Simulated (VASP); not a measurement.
# Si in VASP: notebook

The runs below take Si through single point, with PBE+D3(BJ).

Program: VASP 6.6.1. These are calculated values, not measurements. Logs are shortened: lines on timing, memory, paths and dates and some standing lists are left out, and cuts for length are marked.

## (1) The cell of the first run

The cell holds a slab with vacuum, 2 atoms: a = 4.040 Å, b = 4.040 Å, c = 28.000 Å, α = 90.00°, β = 90.00°, γ = 120.00°.

## (2) Single point, PBE+D3(BJ)

File INCAR:

```
PREC     = Accurate       # precision mode
ENCUT    = 400            # plane-wave cutoff, eV
EDIFF    = 1E-6           # SCF threshold, eV
ISMEAR   = 0              # smearing method
SIGMA    = 0.1            # smearing width, eV
LREAL    = False          # projectors in reciprocal space
LASPH    = True           # aspherical terms in the spheres
NELM     = 120            # most SCF steps
ALGO     = Normal         # electronic algorithm
ISIF     = 2              # what is computed and relaxed
LWAVE    = False          # write WAVECAR
LCHARG   = True           # write CHGCAR
LDIPOL   = True         
IDIPOL   = 3            
DIPOL    = 0.5 0.5 0.500
GGA      = PE             # functional
IVDW     = 12             # dispersion correction
LELF     = True           # ELF
LVHAR    = True         
LVACPOTAV= True         
NBANDS   = 11             # bands
GGA_COMPAT= False        
NELMDL   = -8
```

File KPOINTS:

```
Automatic mesh
0
Gamma
  15 15 1
```

File POSCAR:

```
Si
1.0
    4.0400000000      0.0000000000      0.0000000000
   -2.0200000000      3.4987426313      0.0000000000
    0.0000000000      0.0000000000     28.0000000000
Si
2
Direct
    0.3333333333      0.6666666667      0.5101964286
    0.6666666667      0.3333333333      0.4898035714
```

Potentials or basis: VASP PAW PBE potentials, release 64 (Si).

Command:

```sh
$ cat potpaw_PBE.64/Si/POTCAR > POTCAR
$ mpirun -np 1 vasp_std > vasp.out
```

OUTCAR:

```text
PREC = Accurate
   ENCUT = 400
   EDIFF = 1E-6
   ISMEAR = 0
   LREAL = False
   LASPH = True
   NELM = 120
   ISIF = 2
   GGA = PE
   IVDW = 12
   NELMDL = -8
 IVDW          = 12

 ion  position               nearest neighbor table
   1  0.333  0.667  0.510-   2 2.40   2 2.40   2 2.40
   2  0.667  0.333  0.490-   1 2.40   1 2.40   1 2.40

  LATTYP: Found a hexagonal cell.
 ALAT       =     4.0400000000
 C/A-ratio  =     6.9306930693

  Lattice vectors:

 A1 = (   4.0400000000,   0.0000000000,   0.0000000000)
 A2 = (  -2.0200000000,   3.4987426313,   0.0000000000)
 A3 = (   0.0000000000,   0.0000000000,  28.0000000000)

Analysis of symmetry for initial positions (statically):
=====================================================================
 Subroutine PRICEL returns:
 Original cell was already a primitive cell.

 Routine SETGRP: Setting up the symmetry group for a
 hexagonal supercell.

 Subroutine GETGRP returns: Found 12 space group operations
 (whereof 12 operations were pure point group operations)
 out of a pool of 24 trial point group operations.

The static configuration has the point symmetry D_3d.

Analysis of symmetry for dynamics (positions and initial velocities):
=====================================================================
 Subroutine PRICEL returns:
 Original cell was already a primitive cell.

 Routine SETGRP: Setting up the symmetry group for a
 hexagonal supercell.

 Subroutine GETGRP returns: Found 12 space group operations
 (whereof 12 operations were pure point group operations)
 out of a pool of 24 trial point group operations.

The dynamic configuration has the point symmetry D_3d.

 Subroutine INISYM returns: Found 12 space group operations
 (whereof 12 operations are pure point group operations),
 and found     1 'primitive' translations

----------------------------------------------------------------------------------------

                                     Primitive cell

  volume of cell :     395.7778

  direct lattice vectors                    reciprocal lattice vectors
     4.040000000  0.000000000  0.000000000     0.247524752  0.142908482  0.000000000
    -2.020000000  3.498742631  0.000000000     0.000000000  0.285816965  0.000000000
     0.000000000  0.000000000 28.000000000     0.000000000  0.000000000  0.035714286

  length of vectors
     4.040000000  4.040000000 28.000000000     0.285816965  0.285816965  0.035714286

  position of ions in fractional coordinates (direct lattice)
     0.333333333  0.666666667  0.510196429
     0.666666667  0.333333333  0.489803571

  ion indices of the primitive-cell ions
   primitive index   ion index
                 1           1
                 2           2

----------------------------------------------------------------------------------------

 KPOINTS: Automatic mesh

Automatic generation of k-mesh.
 Grid dimensions read from file:
 generate k-points for:   15   15    1

 Generating k-lattice:

  Cartesian coordinates                     Fractional coordinates (reciprocal lattice)
     0.016501650  0.009527232  0.000000000     0.066666667  0.000000000  0.000000000
     0.000000000  0.019054464  0.000000000     0.000000000  0.066666667  0.000000000
     0.000000000  0.000000000  0.035714286     0.000000000  0.000000000  1.000000000

  Length of vectors
     0.019054464  0.019054464  0.035714286

  Shift w.r.t. Gamma in fractional coordinates (k-lattice)
     0.000000000  0.000000000  0.000000000

 Subroutine IBZKPT returns following result:
 ===========================================

 Found     27 irreducible k-points:

 Following reciprocal coordinates:
            Coordinates               Weight
  0.000000  0.000000  0.000000      1.000000
  0.066667  0.000000  0.000000      6.000000
  0.133333 -0.000000  0.000000      6.000000
  0.200000  0.000000  0.000000      6.000000
  0.266667 -0.000000  0.000000      6.000000
  0.333333 -0.000000  0.000000      6.000000
[... 16 lines left out ...]
  0.333333  0.200000  0.000000     12.000000
  0.400000  0.200000  0.000000      6.000000
 [... further k-points ...]
   k-points           NKPTS =     27   k-points in BZ     NKDIM =     27   number of bands    NBANDS=     11
   number of dos      NEDOS =    301   number of ions     NIONS =      2
   total plane-waves  NPLWV = 150528
   dimension x,y,z NGX =    28 NGY =   28 NGZ =  192
   dimension x,y,z NGXF=    56 NGYF=   56 NGZF=  384
   ions per type =               2
   NGX,Y,Z   is equivalent  to a cutoff of  11.52, 11.52, 11.40 a.u.
   NGXF,Y,Z  is equivalent  to a cutoff of  23.04, 23.04, 22.80 a.u.
 SYSTEM =  unknown system
   PREC   = accura    normal or accurate (medium, high low for compatibility)
   ISTART =      0    job   : 0-new  1-cont  2-samecut
   ICHARG =      2    charge: 1-file 2-atom 10-const
   ISPIN  =      1    spin polarized calculation?
   LNONCOLLINEAR =      F non collinear calculations
   LSORBIT =      F    spin-orbit coupling
   LASPH  =      T    aspherical Exc in radial PAW
   ENCUT  =  400.0 eV  29.40 Ry    5.42 a.u.   6.59  6.59 45.66*2*pi/ulx,y,z
   NELM   =    120;   NELMIN=  2; NELMDL= -8     # of ELM steps
   EDIFF  = 0.1E-05   stopping-criterion for ELM
   LREAL  =      F    real-space projection
   EDIFFG = 0.1E-04   stopping-criterion for IOM
   NSW    =      0    number of steps for IOM
   IBRION =     -1    ionic relax: 0-MD 1-quasi-New 2-CG
   NFREE  =      0    steps in history (QN), initial steepest desc. (CG)
   ISIF   =      2    stress and relaxation
   ISYM   =      2    0-nonsym 1-usesym 2-fastsym
   POTIM  = 0.5000    time-step for ionic-motion
   TEBEG  =    0.0;   TEEND  =   0.0 temperature during run
   PSTRESS=    0.0 pullay stress
   NELECT =       8.0000    total number of electrons
   NUPDOWN=      -1.0000    fix difference up-down
   EMIN   =  10.00;   EMAX   =-10.00  energy-range for DOS
   EFERMI =   0.00;   METHOD = LEGACY
   ISMEAR =     0;   SIGMA  =   0.10  broadening in eV -4-tet -1-fermi 0-gaus
   EFERMI_NEDOS =   21; number of points for ismear=-14 and -15
   IALGO  =     38    algorithm
   IMIX   =      4    mixing-type and parameters
     AMIX     =   0.40;   BMIX     =  1.00
     AMIX_MAG =   1.60;   BMIX_MAG =  1.00
  volume/ion in A,a.u.               =     197.89      1335.42
  Fermi-wavevector in a.u.,A,eV,Ry     =   0.445952  0.842726  2.705829  0.198873
  Thomas-Fermi vector in A             =   1.423960
   LORBIT       =      0    0 simple, 1 ext, 2 COOP (PROOUT), +10 PAW based schemes
   GGA     = PE    functional components
   LHFCALC =     F    Hartree Fock is set to
   AEXX    =    0.0000 exact exchange contribution
   IVDW    =    12    specifies the selected vdW correction
   LEPSILON=     F    determine dielectric tensor
   LRPA    =     F    only Hartree local field effects (RPA)
 non-spin polarized calculation
 Gauss-broadening in eV      SIGMA  =   0.10
  energy-cutoff  :      400.00
  volume of cell :      395.78
 maximum number of plane-waves:      7267
 NGX is ok and might be reduce to    28

 dipolmoment           0.000000      0.000000     -0.000000 electrons x Angstroem

 number of electron       7.9999999 magnetization

 dipolmoment           0.000000      0.000000      0.000000 electrons x Angstroem

 Free energy of the ion-electron system (eV)
  ---------------------------------------------------
  ext. energy  EPLUGINS =         0.00000000
  ---------------------------------------------------
  free energy    TOTEN  =        -9.38462233 eV

  energy without entropy =       -9.38361932  energy(sigma->0) =       -9.38412083

 E-fermi :  -3.5721     XC(G=0):  -1.5226

 val. band max:       -3.9631068399   @ k =   0.3333   0.2667   0.0000
 cond. band min:      -3.5720719184   @ k =   0.3333   0.3333   0.0000
 fundamental gap:      0.3910349215
 Fermi energy:        -3.5720719397

 k-point     1 :       0.0000    0.0000    0.0000
  band No.  band energies     occupation
      1     -13.9322      2.00000
      2      -6.5053      2.00000
      3      -4.6561      2.00000
      4      -4.6561      2.00000
      5      -2.5842      0.00000
      6      -1.1259      0.00000
      7      -0.6037      0.00000
      8      -0.6037      0.00000
      9       0.8428      0.00000
     10       1.0692      0.00000
     11       1.3996      0.00000

 k-point     2 :       0.0667    0.0000    0.0000
  band No.  band energies     occupation
      1     -13.8856      2.00000
      2      -6.5033      2.00000
      3      -5.0765      2.00000
      4      -4.7381      2.00000
      5      -2.1877      0.00000
      6      -1.1097      0.00000
      7      -0.6175      0.00000
      8      -0.4339      0.00000
      9       0.8959      0.00000
     10       1.1138      0.00000
     11       1.4175      0.00000

 k-point     3 :       0.1333   -0.0000    0.0000
  band No.  band energies     occupation
      1     -13.7467      2.00000
      2      -6.6388      2.00000
      3      -5.7013      2.00000
      4      -4.9448      2.00000
      5      -1.7440      0.00000
      6      -1.0792      0.00000
      7      -0.3578      0.00000
      8       0.0328      0.00000
      9       1.0537      0.00000
     10       1.2016      0.00000
     11       1.4511      0.00000
[... 267 lines left out ...]
 k-point    23 :       0.3333    0.2000    0.0000
  band No.  band energies     occupation
      1     -11.8804      2.00000
      2     -10.1995      2.00000
      3      -6.9702      2.00000
      4      -4.3487      2.00000
      5      -2.8496      0.00000
      6      -0.2805      0.00000
      7       0.9305      0.00000
      8       2.0137      0.00000
      9       2.3252      0.00000
     10       3.4992      0.00000
     11       3.6358      0.00000

 k-point    24 :       0.4000    0.2000    0.0000
  band No.  band energies     occupation
      1     -11.6345      2.00000
      2     -10.4971      2.00000
      3      -7.0398      2.00000
      4      -4.1276      2.00000
      5      -3.0966      0.00000
      6      -0.3141      0.00000
      7       0.8515      0.00000
      8       2.5243      0.00000
      9       2.8526      0.00000
     10       3.4358      0.00000
     11       3.9490      0.00000

 [... further k-points ...]

------------------------ aborting loop because EDIFF is reached ----------------------------------------

 Edisp (eV)   -0.34356

 E8    (eV) :    -0.1522

  FORCE on cell =-STRESS in cart. coord.  units (eV):
  Direction    XX          YY          ZZ          XY          YZ          ZX
  --------------------------------------------------------------------------------------
  -------------------------------------------------------------------------------------
  Total      -3.66636    -3.66636    -0.27603     0.00000    -0.00000    -0.00000
  in kB     -14.84208   -14.84208    -1.11741     0.00000    -0.00000    -0.00000
  external pressure =      -10.27 kB  Pullay stress =        0.00 kB

 VOLUME and BASIS-vectors are now :
 -----------------------------------------------------------------------------
  energy-cutoff  :      400.00
  volume of cell :      395.78
      direct lattice vectors                 reciprocal lattice vectors
     4.040000000  0.000000000  0.000000000     0.247524752  0.142908482  0.000000000
    -2.020000000  3.498742631  0.000000000     0.000000000  0.285816965  0.000000000
     0.000000000  0.000000000 28.000000000     0.000000000  0.000000000  0.035714286

 POSITION                                       TOTAL-FORCE (eV/Angst)
 -----------------------------------------------------------------------------------
     -0.00000      2.33250     14.28550         0.000000      0.000000     -0.477312
      2.02000      1.16625     13.71450        -0.000000      0.000000      0.477312
 -----------------------------------------------------------------------------------
    total drift:                               -0.000000     -0.000000      0.000000

  FREE ENERGIE OF THE ION-ELECTRON SYSTEM (eV)
  ---------------------------------------------------
  free  energy   TOTEN  =        -9.7281782644 eV

  energy  without entropy=       -9.7271752576  energy(sigma->0) =       -9.72767676

 vacuum level on the upper side and lower side of the slab         1.100         1.100
```

Wall time 3.9 min (1 thread of AMD EPYC (Zen 3), shared host); peak memory 0.39 GiB.

Results:

```
Free energy                : -9.7282 eV
Largest force              : 0.477 eV/Å
Band gap on the k mesh     : zero (filled and empty bands touch)
Dispersion energy per atom : -0.172 eV
```

Forces on the atoms (eV/Å):
```
Si   0.000  0.000 -0.477
Si   0.000  0.000  0.477
```

## (3) Single point, PBE+D3(BJ)

File INCAR:

```
PREC = Accurate
ENCUT = 400
EDIFF = 1E-6
ISMEAR = 0
SIGMA = 0.1
LREAL = F
LASPH = T
NELM = 120
ALGO = Normal
ISIF = 2
LWAVE = F
LCHARG = F
LDIPOL = T
IDIPOL = 3
DIPOL = 0.5 0.5 0.500
GGA = PE
IVDW = 12
NBANDS = 11
GGA_COMPAT = F
NELMDL = -8
```

File KPOINTS:

```
regular mesh
0
Gamma
  15 15 1
```

File POSCAR:

```
Si
1.0
    4.0400000000      0.0000000000      0.0000000000
   -2.0200000000      3.4987426313      0.0000000000
    0.0000000000      0.0000000000     28.0000000000
Si
2
Direct
    0.3333333333      0.6666666667      0.5178571429
    0.6666666667      0.3333333333      0.4821428571
```

Potentials or basis: VASP PAW PBE potentials, release 64 (Si).

Command:

```sh
$ cat potpaw_PBE.64/Si/POTCAR > POTCAR
$ mpirun -np 1 vasp_std > vasp.out
```

OUTCAR:

```text
PREC = Accurate
   ENCUT = 400
   EDIFF = 1E-6
   ISMEAR = 0
   LREAL = F
   LASPH = T
   NELM = 120
   ISIF = 2
   GGA = PE
   IVDW = 12
   NELMDL = -8
 IVDW          = 12

 ion  position               nearest neighbor table
   1  0.333  0.667  0.518-   2 2.54   2 2.54   2 2.54
   2  0.667  0.333  0.482-   1 2.54   1 2.54   1 2.54

  LATTYP: Found a hexagonal cell.
 ALAT       =     4.0400000000
 C/A-ratio  =     6.9306930693

  Lattice vectors:

 A1 = (   4.0400000000,   0.0000000000,   0.0000000000)
 A2 = (  -2.0200000000,   3.4987426313,   0.0000000000)
 A3 = (   0.0000000000,   0.0000000000,  28.0000000000)

Analysis of symmetry for initial positions (statically):
=====================================================================
 Subroutine PRICEL returns:
 Original cell was already a primitive cell.

 Routine SETGRP: Setting up the symmetry group for a
 hexagonal supercell.

 Subroutine GETGRP returns: Found 12 space group operations
 (whereof 12 operations were pure point group operations)
 out of a pool of 24 trial point group operations.

The static configuration has the point symmetry D_3d.

Analysis of symmetry for dynamics (positions and initial velocities):
=====================================================================
 Subroutine PRICEL returns:
 Original cell was already a primitive cell.

 Routine SETGRP: Setting up the symmetry group for a
 hexagonal supercell.

 Subroutine GETGRP returns: Found 12 space group operations
 (whereof 12 operations were pure point group operations)
 out of a pool of 24 trial point group operations.

The dynamic configuration has the point symmetry D_3d.

 Subroutine INISYM returns: Found 12 space group operations
 (whereof 12 operations are pure point group operations),
 and found     1 'primitive' translations

----------------------------------------------------------------------------------------

                                     Primitive cell

[... 124 lines left out ...]
  volume of cell :      395.78
 maximum number of plane-waves:      7267
 NGX is ok and might be reduce to    28

 number of electron       7.9999999 magnetization

 dipolmoment           0.000000      0.000000      0.000000 electrons x Angstroem

 Free energy of the ion-electron system (eV)
  ---------------------------------------------------
  ext. energy  EPLUGINS =         0.00000000
  ---------------------------------------------------
  free energy    TOTEN  =        -8.80781122 eV

  energy without entropy =       -8.80478817  energy(sigma->0) =       -8.80629969

 E-fermi :  -3.4581     XC(G=0):  -1.5756

 val. band max:       -3.4998982513   @ k =   0.0667   0.0000   0.0000
 cond. band min:      -3.4106342489   @ k =   0.0000   0.0000   0.0000
 fundamental gap:      0.0892640024
 Fermi energy:        -3.4581079052

 k-point     1 :       0.0000    0.0000    0.0000
  band No.  band energies     occupation
      1     -12.9758      2.00000
      2      -6.9120      2.00000
      3      -3.4106      0.50198
      4      -3.4106      0.50198
      5      -2.0427      0.00000
      6      -1.4486      0.00000
      7       0.1046      0.00000
      8       0.1046      0.00000
      9       0.7901      0.00000
     10       0.9757      0.00000
     11       1.2849      0.00000
[... 309 lines left out ...]
 k-point    24 :       0.4000    0.2000    0.0000
  band No.  band energies     occupation
      1     -10.7186      2.00000
      2      -9.6224      2.00000
      3      -5.9831      2.00000
      4      -4.1770      2.00000
      5      -3.2894      0.01705
      6       0.3406      0.00000
      7       0.6572      0.00000
      8       1.8880      0.00000
      9       2.7796      0.00000
     10       4.1109      0.00000
     11       4.1560      0.00000

 [... further k-points ...]

------------------------ aborting loop because EDIFF is reached ----------------------------------------

 vacuum level on the upper side and lower side of the slab       (xc-potential included)        -0.007        -0.007

 Edisp (eV)   -0.34628

 E8    (eV) :    -0.1535

  FORCE on cell =-STRESS in cart. coord.  units (eV):
  Direction    XX          YY          ZZ          XY          YZ          ZX
  --------------------------------------------------------------------------------------
  -------------------------------------------------------------------------------------
  Total      -3.79888    -3.79888    -2.26873    -0.00000     0.00000     0.00000
  in kB     -15.37853   -15.37853    -9.18422    -0.00000     0.00000     0.00000
  external pressure =      -13.31 kB  Pullay stress =        0.00 kB

 VOLUME and BASIS-vectors are now :
 -----------------------------------------------------------------------------
  energy-cutoff  :      400.00
  volume of cell :      395.78
      direct lattice vectors                 reciprocal lattice vectors
     4.040000000  0.000000000  0.000000000     0.247524752  0.142908482  0.000000000
    -2.020000000  3.498742631  0.000000000     0.000000000  0.285816965  0.000000000
     0.000000000  0.000000000 28.000000000     0.000000000  0.000000000  0.035714286

 POSITION                                       TOTAL-FORCE (eV/Angst)
 -----------------------------------------------------------------------------------
     -0.00000      2.33250     14.50000        -0.000000     -0.000000     -2.265162
      2.02000      1.16625     13.50000         0.000000      0.000000      2.265162
 -----------------------------------------------------------------------------------
    total drift:                                0.000000     -0.000000      0.000000

  FREE ENERGIE OF THE ION-ELECTRON SYSTEM (eV)
  ---------------------------------------------------
  free  energy   TOTEN  =        -9.1540862390 eV

  energy  without entropy=       -9.1510631870  energy(sigma->0) =       -9.15257471

 vacuum level on the upper side and lower side of the slab         1.034         1.034
```

stdout:

```text
POSCAR found type information on POSCAR Si
 POSCAR found :  1 types and       2 ions
 scaLAPACK will be used
 LDA part: xc-table for (Slater+PW92), standard interpolation
 POSCAR, INCAR and KPOINTS ok, starting setup
 FFT: planning ... GRIDC
 FFT: planning ... GRID_SOFT
 FFT: planning ... GRID
 WAVECAR not read
 entering main loop
```

Run time: 82 s. Hardware: 1 thread of Intel Xeon 8481C, shared host; peak memory 0.42 GiB.

What came out:

- Free energy: -9.1541 eV
- Largest force: 2.265 eV/Å
- Band gap on the k mesh: zero (bands 4 and 5 overlap by 0.27 eV)
- Dispersion energy per atom: -0.173 eV

Forces on the atoms (eV/Å):
```
Si   0.000  0.000 -2.265
Si   0.000  0.000  2.265
```

The gap in the log of VASP goes by the Fermi energy; the results here count the filled bands.